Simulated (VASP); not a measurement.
Here is a VASP 6.6.1 calculation.

The input INCAR:

```
ALGO = Normal ; EDIFF = 1E-6
ENCUT = 500 ; GGA = PE
GGA_COMPAT = F ; ISIF = 2
ISMEAR = 0 ; LASPH = T
LCHARG = F ; LREAL = F
LWAVE = F ; NBANDS = 34
NELM = 120 ; PREC = Accurate
SIGMA = 0.2
```

The input KPOINTS:

```
k-points
0
Gamma
  5 5 5
```

POSCAR

```
Ga3Mo
1.0
    0.0000000000      3.1918491537      3.1918491537
    3.1918491537      0.0000000000      3.1918491537
    3.1918491537      3.1918491537      0.0000000000
Ga Mo
3 1
Direct
    0.5000000000      0.5000000000      0.5000000000
    0.2500000000      0.2500000000      0.2500000000
    0.7500000000      0.7500000000      0.7500000000
    0.0000000000      0.0000000000      0.0000000000
```

Potentials or basis: VASP PAW PBE potentials, release 64 (Ga_d, Mo_sv).

Command:

```bash
$ cat potpaw_PBE.64/Ga_d/POTCAR potpaw_PBE.64/Mo_sv/POTCAR > POTCAR
$ mpirun -np 1 vasp_std > vasp.out
```

Q: What does it give for the band gap on the k mesh?

A: Zero (an odd number of electrons rules out a gap without spin polarisation).

Q: Predict the pressure.

A: 0.2 GPa.

Run time: the PBE single point behind this (4 atoms in its input) took 25 s on one MPI rank of Intel Xeon 8481C. The host was shared with other jobs, which can slow a run.
